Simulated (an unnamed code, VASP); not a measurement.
# Si2Mo: VASP beside the unnamed code

```xyz
3
Lattice="-1.6158 1.6311 3.9602 1.5861 -1.5917 3.9320 1.6337 1.6097 -3.9441" Properties=species:S:1:pos:R:3 pbc="T T T"
Si   -0.0262    0.0396    2.6494
Si   -0.0016    0.0295    5.2574
Mo   -0.0020   -0.0298   -0.0147
```

Change from the starting cell: all atoms moved at random, sigma 0.02 Å a component, cell strained at random, sigma 0.03.

Alike in both runs: task single point; functional PBEsol; k mesh 14 × 14 × 14; occupations gaussian, width 0.15 eV; no spin polarisation.

```csv
,VASP,unnamed code
version,VASP 6.6.1,unnamed code
potentials or method,"VASP PAW PBE potentials, release 64 (Si, Mo_sv)","scalar-relativistic, plane waves, PAW"
plane-wave cutoff (eV),520,420
valence electrons in the cell,22,22
```

|  | VASP | unnamed code | unnamed code less VASP |
| --- | --- | --- | --- |
| gap on the k mesh at the Fermi level (eV) | none | none | - |
| pressure (GPa) | -6.4 | -6.7 | -0.35 |
| traceless stress, the component that is largest in VASP (GPa) | -2.02 | -2.01 | +0.009 |
| rms of the force components (eV/Å) | 0.220 | 0.219 | -0.0013 |

VASP's potentials were made for PBE, not for PBEsol. Atom by atom the forces differ by 0.003 eV/Å (rms over components). A gap of «none» marks a metal or a gap that the smearing closes.

How long it took:

- unnamed code: 69 s of wall time on 1 thread of an Arm Neoverse V2, started by `dft run input.yaml --threads 1 --pin off --max-ram 2560MiB --backend cpu --events-out ev --progress --plain --runs-dir out`.

Each run was timed once on a shared host, so it is rough. A time includes anything else that the run computed. The unnamed code was a development build. These times show the scale of the cost.
